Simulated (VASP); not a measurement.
## H: single point with PBE

The system is H.

```xyz
27
Lattice="9.0000 0.0000 0.0000 0.0000 9.0000 0.0000 0.0000 0.0000 9.0000" Properties=species:S:1:pos:R:3 pbc="T T T"
H     8.9756    0.0453    0.0390
H     8.9898    0.0091    2.9644
H     0.0253    0.0001    6.0004
H     0.0291    2.9790    0.0095
H     8.9773    2.9937    3.0238
H     8.9550    2.9816    6.0269
H     0.0138    5.9885    0.0151
H     0.0148    6.0020    2.9782
H     0.0113    6.0258    5.9831
H     3.0335    0.0118    0.0211
H     2.9608    0.0344    3.0239
H     3.0284    8.9849    6.0086
H     3.0055    3.0203    0.0621
H     2.9705    3.0230    2.9908
H     3.0019    3.0213    5.9911
H     2.9878    6.0075    8.9994
H     3.0012    6.0121    3.0032
H     3.0057    6.0011    6.0174
H     6.0210    8.9916    8.9882
H     5.9882    0.0112    3.0203
H     5.9990    8.9925    5.9927
H     5.9900    2.9938    8.9843
H     6.0059    3.0079    3.0059
H     5.9783    3.0336    6.0200
H     5.9976    6.0144    0.0152
H     6.0002    5.9642    2.9859
H     5.9936    6.0201    6.0240
```

```yaml
Program: VASP 6.6.1
Task: single point
Functional: PBE
Potentials_or_basis: VASP PAW PBE potentials, release 64 (H)
Cutoff: 500 eV
k_mesh: 1 × 1 × 1
Occupations: gaussian, width 0.05 eV
Spin: collinear spin
Starting_moments: "[0.9, 0.9, 0.9, 0.9, 0.9, 0.9, 0.9, 0.9, 0.9, 0.9, 0.9, 0.9, 0.9, 0.9, 0.9, 0.9, 0.9, 0.9, 0.9, 0.9, 0.9, 0.9, 0.9, 0.9, 0.9, 0.9, 0.9] μB"
Dipole_correction: no
Further_INCAR_settings: ALGO = Normal; EDIFF = 1e-06; NBANDS = 36
```

| Item | Value |
| --- | --- |
| Pressure | 0.7 GPa |
| Largest force | 0.024 eV/Å |
| Net moment | 27.00 μB per cell |
| Site moments | H +0.39 μB |
| Valence electrons inside the program's atomic spheres | H 0.39 |

Forces on the atoms (eV/Å):
```
H    0.012 -0.015 -0.015
H   -0.004 -0.004  0.014
H   -0.001  0.001  0.000
H   -0.006  0.010  0.003
H    0.002  0.003  0.000
H    0.007  0.007 -0.002
H   -0.006  0.005 -0.009
H   -0.003  0.000  0.005
H   -0.003 -0.008  0.002
H   -0.008  0.000 -0.001
H    0.006 -0.003 -0.001
H   -0.004  0.006  0.004
H    0.002 -0.002 -0.017
H    0.005  0.000  0.010
H   -0.009 -0.007  0.008
H    0.004  0.003  0.002
H    0.003  0.005  0.002
H   -0.001  0.000 -0.004
H   -0.004  0.002  0.004
H   -0.004 -0.006 -0.007
H    0.008  0.009  0.002
H    0.006  0.002  0.006
H   -0.008 -0.006 -0.001
H   -0.001 -0.006 -0.006
H    0.001 -0.005 -0.002
H    0.002  0.010  0.008
H    0.004 -0.001 -0.005
```

Levels at points of the mesh, in eV from the Fermi level:
Spin up:
```
           k point  band 24  band 25  band 26  band 27  band 28  band 29
(0.00, 0.00, 0.00)    -0.29    -0.29    -0.28    -0.27     7.51     7.52
```
Spin down:
```
           k point  band 1  band 2  band 3  band 4  band 5
(0.00, 0.00, 0.00)   14.15   15.65   15.71   15.76   15.81
```

Run time: 3 min on 1 thread of Intel Xeon 8481C (shared host), peak memory 0.89 GiB.

Caveat: the k points lie up to 0.70 Å⁻¹ apart; the nearest neighbours stand farther apart than a usual bond.
